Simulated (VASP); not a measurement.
Write the native input for VASP 6.6.1 that does the following.

```yaml
Task: single point
Functional: PBE
Potentials_or_basis: VASP PAW PBE potentials, release 64 (Si, Sb, Se)
Cutoff: 500 eV
k_mesh: 3 × 3 × 3
Occupations: gaussian, width 0.2 eV
Spin: no spin polarisation
Dipole_correction: no
Further_INCAR_settings: ALGO = Normal; EDIFF = 1e-06; NBANDS = 30
```

The structure of Si2Sb5Se lies in POSCAR:

```
Si2Sb5Se
1.0
    7.1200254272      0.0000000000      0.0000000000
    0.0000000000      7.1200254272      0.0000000000
    0.0000000000      0.0000000000      4.4031258339
Si Sb Se
2 5 1
Direct
    0.5000000000      0.0000000000      0.3310180404
    0.0000000000      0.5000000000      0.3310180404
    0.2619920820      0.2619920820      0.6154580241
    0.7380079180      0.7380079180      0.6154580241
    0.7380079180      0.2619920820      0.6154580241
    0.2619920820      0.7380079180      0.6154580241
    0.5000000000      0.5000000000      0.0460030973
    0.0000000000      0.0000000000      0.8315154653
```

The cell was generated, and may not be a known phase.

The input as run:

INCAR

```
SYSTEM = Si2Sb5Se
PREC     = Accurate       ! precision mode
ENCUT    = 500            ! plane-wave cutoff, eV
EDIFF    = 1E-6           ! SCF threshold, eV
ISMEAR   = 0              ! smearing method
SIGMA    = 0.2            ! smearing width, eV
LREAL    = .FALSE.        ! projectors in reciprocal space
LASPH    = .TRUE.         ! aspherical terms in the spheres
NELM     = 120            ! most SCF steps
ALGO     = Normal         ! electronic algorithm
ISIF     = 2              ! what is computed and relaxed
LWAVE    = .FALSE.        ! write WAVECAR
LCHARG   = .FALSE.        ! write CHGCAR
GGA      = PE             ! functional
NBANDS   = 30             ! bands
GGA_COMPAT= .FALSE.
```

KPOINTS

```
Automatic mesh
0
G
  3 3 3
  0 0 0
```

Potentials or basis: VASP PAW PBE potentials, release 64 (Si, Sb, Se).

Run with:

```bash
$ cat potpaw_PBE.64/Si/POTCAR potpaw_PBE.64/Sb/POTCAR potpaw_PBE.64/Se/POTCAR > POTCAR
$ mpirun -np 1 vasp_std > vasp.out
```

It gave:

```yaml
Pressure: 0.2 GPa
Largest_force: 0.048 eV/Å
Band_gap_on_the_k_mesh: zero (an odd number of electrons rules out a gap without spin polarisation)
```

Caveat: the k points lie up to 0.48 Å⁻¹ apart, too coarse for converged energies and pressures of a metal; spin-orbit coupling is left out, which moves the levels of the heavy elements; an odd number of electrons without spin polarisation forces a metal; a magnetic or distorted state may lie lower.

Wall time 74 s on 1 thread of Intel Xeon 8481C, with other jobs on the host, peak memory 0.3 GiB.
